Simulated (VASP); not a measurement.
MnAs: single point with PBEsol

Crystal: MnAs.

```
Mn As
1.0
     0.00000    2.75560    2.75560
     2.75560    0.00000    2.75560
     2.75560    2.75560    0.00000
Mn As
1 1
Direct
  0.00000 0.00000 0.00000
  0.25000 0.25000 0.25000
```

```
Program                : VASP 6.6.1
Task                   : single point
Functional             : PBEsol
Potentials or basis    : VASP PAW PBE potentials, release 64 (Mn_pv, As)
Cutoff                 : 520 eV
k mesh                 : 14 × 14 × 14
Occupations            : gaussian, width 0.1 eV
Spin                   : collinear spin, ferrimagnetic start
Starting moments       : [-3.51, 0.14] μB
Dipole correction      : no
Further INCAR settings : ALGO = Normal; EDIFF = 1e-06; NBANDS = 20
```

```yaml
Pressure: 0.1 GPa
Net_moment: -3.36 μB per cell
Site_moments: Mn -3.33; As +0.15 μB
Valence_electrons_inside_the_program's_atomic_spheres: Mn 11.62; As 2.86
```

Levels at points of the mesh, in eV from the Fermi level:
Spin up:
```tsv
k point	band 3	band 4	band 5	band 6	band 7	band 8	band 9	band 10	band 11	band 12
(0.00, 0.00, 0.00)	-46.33	-11.94	-2.21	-2.21	-2.21	0.68	0.68	3.93	4.45	4.45
(0.50, 0.00, 0.00)	-46.33	-10.74	-4.55	-2.00	-2.00	0.65	0.77	0.77	2.79	2.79
(0.50, 0.50, 0.00)	-46.33	-10.34	-4.42	-1.85	-1.85	-0.39	0.89	1.05	1.14	1.14
```
Spin down:
```tsv
k point	band 9	band 10	band 11	band 12	band 13	band 14
(0.00, 0.00, 0.00)	-2.56	3.11	3.11	3.11	3.58	6.82
(0.50, 0.00, 0.00)	-2.41	-2.01	1.46	1.46	4.66	7.39
(0.50, 0.50, 0.00)	-2.36	-1.83	-0.76	-0.76	3.87	5.15
```

It took 2.8 min on 1 thread of AMD EPYC 7R43 64-Core Processor (Zen 3), with other jobs on the host, peak memory 0.24 GiB.

Caveat: the PAW data sets were made with another functional, which shifts forces and pressure a little; a cell with one magnetic atom can't hold antiferromagnetic order, which such compounds often take.
